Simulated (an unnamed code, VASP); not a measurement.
## Rb2Re: VASP beside the unnamed code

```
Rb Re
1.0
     3.14007    0.00000    0.00000
    -1.57004    2.71938    0.00000
     0.00000    0.00000   10.43027
Rb Re
2 1
Direct
  0.33333 0.66667 0.72439
  0.66667 0.33333 0.27561
  0.00000 0.00000 0.00000
```

Change from the starting cell: species swapped into the MgI2 type (P-3m1, No. 164).

Alike in both runs: functional PBE; k mesh 18 × 18 × 6; occupations gaussian, width 0.1 eV; no spin polarisation.

The unnamed code relaxed the structure, and its values are those at the end. VASP's run is a single point on that final structure, the one shown.

|  | VASP | unnamed code |
| --- | --- | --- |
| version | VASP 6.6.1 | unnamed code |
| potentials or method | VASP PAW PBE potentials, release 64 (Rb_sv, Re_sv_GW) | scalar-relativistic, plane waves, PAW |
| plane-wave cutoff (eV) | 560 | 420 |
| valence electrons in the cell | 33 | 33 |

|  | VASP | unnamed code | unnamed code less VASP |
| --- | --- | --- | --- |
| gap on the k mesh at the Fermi level (eV) | none | none | - |
| pressure (GPa) | -0.1 | 0.0 | +0.05 |
| rms of the force components (eV/Å) | 0.005 | 0.000 | -0.0048 |

A gap of «none» marks a metal or a gap that the smearing closes.

Neither program's run includes spin-orbit coupling.

Cost of the runs:

|  | VASP | unnamed code |
| --- | --- | --- |
| wall time | not given | 87 s |
| run on | 1 core | 1 thread |
| processor | Intel Xeon Platinum 8259CL (Skylake/Cascade Lake) | Arm Neoverse V2 |
| launch command | `mpirun -np 1 vasp_std > vasp.out` | `dft run input.yaml --threads 1 --pin off --max-ram 2048MiB --backend cpu --events-out ev --progress --plain --runs-dir out` |

Each time is that of a single run on a shared host, so it is rough. The unnamed code's time covers its whole relaxation, of 5 steps. The unnamed code was a development build. These times show the scale of the cost.
